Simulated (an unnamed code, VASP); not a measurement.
## SnO: VASP beside the unnamed code

INCAR

```
SYSTEM = SnO
  ALGO = Normal
  EDIFF = 1E-7
  ENCUT = 520
  GGA = PS
  ISIF = 2
  ISMEAR = 0
  LASPH = .True.
  LCHARG = .False.
  LREAL = .False.
  LWAVE = .False.
  NBANDS = 50
  NELM = 100
  PREC = Accurate
  SIGMA = 0.05
```

File KPOINTS:

```
k-points
0
Gamma
  7 8 3
  0 0 0
```

POSCAR

```
SnO
1.0
    0.0000000000      0.0000000000     -3.8941645687
   -3.3156086772      0.0000000000      0.0000000000
    0.0000000000     11.4100010796     -0.3894164569
Sn O
4 4
Direct
    0.3871363318      0.0000000000      0.8668940608
    0.4371363318      0.0000000000      0.3668940608
    0.9605151440      0.5000000000      0.1331059392
    0.9105151440      0.5000000000      0.6331059392
    0.2569054306      0.0000000000      0.1926783149
    0.2069054306      0.0000000000      0.6926783149
    0.6954410936      0.5000000000      0.8073216851
    0.7454410936      0.5000000000      0.3073216851
```

Input for the unnamed code:

```yaml
crystal:
  lattice:
    - [0.0, 0.0, -3.8941645687]
    - [-3.3156086772, 0.0, 0.0]
    - [0.0, 11.4100010796, -0.3894164569]
  atoms:
    - { symbol: Sn, position: [0.3871363318, 0.0, 0.8668940608] }
    - { symbol: Sn, position: [0.4371363318, 0.0, 0.3668940608] }
    - { symbol: Sn, position: [0.960515144, 0.5, 0.1331059392] }
    - { symbol: Sn, position: [0.910515144, 0.5, 0.6331059392] }
    - { symbol: O, position: [0.2569054306, 0.0, 0.1926783149] }
    - { symbol: O, position: [0.2069054306, 0.0, 0.6926783149] }
    - { symbol: O, position: [0.6954410936, 0.5, 0.8073216851] }
    - { symbol: O, position: [0.7454410936, 0.5, 0.3073216851] }
basis:
  ecutwfc: 420
kpoints:
  mp_grid: { grid: [7, 8, 3] }
hamiltonian:
  xc: pbesol
scf:
  occupations: { method: gaussian, width: 0.05 }
output:
  forces: true
  stress: true
  eigenvalues: true
```

Alike in both runs: task single point; functional PBEsol; k mesh 7 × 8 × 3; occupations gaussian, width 0.05 eV; no spin polarisation.

|  | VASP | unnamed code |
| --- | --- | --- |
| version | VASP 6.6.1 | unnamed code |
| potentials or method | VASP PAW PBE potentials, release 64 (Sn_d, O) | scalar-relativistic, plane waves, PAW |
| plane-wave cutoff (eV) | 520 | 420 |
| valence electrons in the cell | 80 | 80 |

VASP gave:

| Property | Result |
| --- | --- |
| gap on the k mesh at the Fermi level (eV) | 1.21 |
| least direct gap on the mesh (eV) | 1.83 |
| pressure (GPa) | 0.3 |
| traceless stress, the component that is largest in VASP (GPa) | 0.30 |
| rms of the force components (eV/Å) | 0.044 |

Question: Estimate the unnamed code's values.

Answer: gap on the k mesh at the Fermi level (eV): 1.22; least direct gap on the mesh (eV): 1.84; pressure (GPa): 0.1; traceless stress, the component that is largest in VASP (GPa): 0.30; rms of the force components (eV/Å): 0.031.

VASP's potentials were made for PBE, not for PBEsol. Atom by atom the forces differ by 0.037 eV/Å (rms over components).

Cost of the runs:

- unnamed code: 27 s of wall time on 2 threads of an Intel Xeon at 2.5 GHz (Skylake/Cascade Lake), started by `dft run input.yaml --threads 2 --pin off --max-ram 5120MiB --backend cpu --events-out ev --progress --plain --runs-dir out`.

Each time is that of a single run on a shared host, so it is rough. A run may also have computed things that aren't shown. The unnamed code was a development build.
